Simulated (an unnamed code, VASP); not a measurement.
# One calculation of TiSi, two programs

```
CELL_PARAMETERS angstrom
1.78894 -2.08586 0.00000
1.78894 2.08586 0.00000
0.00000 0.00000 3.91805
ATOMIC_POSITIONS crystal
Ti 0.50000 0.50000 0.00000
Si 0.00000 0.00000 0.50000
```

Change from the starting cell: strain -0.015 along x and y, +0.030 along z, atoms carried along.

Alike in both runs: task single point; functional PBEsol; k mesh 18 × 18 × 12; occupations gaussian, width 0.15 eV; no spin polarisation.

|  | VASP | unnamed code |
| --- | --- | --- |
| version | VASP 6.6.1 | unnamed code |
| potentials or method | VASP PAW PBE potentials, release 64 (Ti_sv, Si) | scalar-relativistic, plane waves, PAW |
| plane-wave cutoff (eV) | 520 | 420 |
| valence electrons in the cell | 16 | 16 |

```csv
,VASP,unnamed code,unnamed code less VASP
gap on the k mesh at the Fermi level (eV),none,none,-
pressure (GPa),-4.9,-5.0,-0.04
"traceless stress, the component that is largest in VASP (GPa)",-3.21,-3.28,-0.067
```

VASP's potentials were made for PBE, not for PBEsol. A gap of «none» marks a metal or a gap that the smearing closes. The functional is the same, so the differences come from potentials, cutoffs and numerics.

How long it took:

|  | VASP | unnamed code |
| --- | --- | --- |
| wall time | not given | 8.6 s |
| run on | 1 core | 1 thread |
| processor | Intel Xeon 6975P-C (Granite Rapids) | Intel Xeon 6975P-C (Granite Rapids) |
| launch command | `mpirun -np 1 vasp_std > vasp.out` | `dft run input.yaml --threads 1 --pin off --max-ram 2560MiB --backend cpu --events-out ev --progress --plain --runs-dir out` |

Each run was timed once on a shared host, so it is rough. A run may also have computed things that aren't shown. The unnamed code was a development build. These times show the scale of the cost.
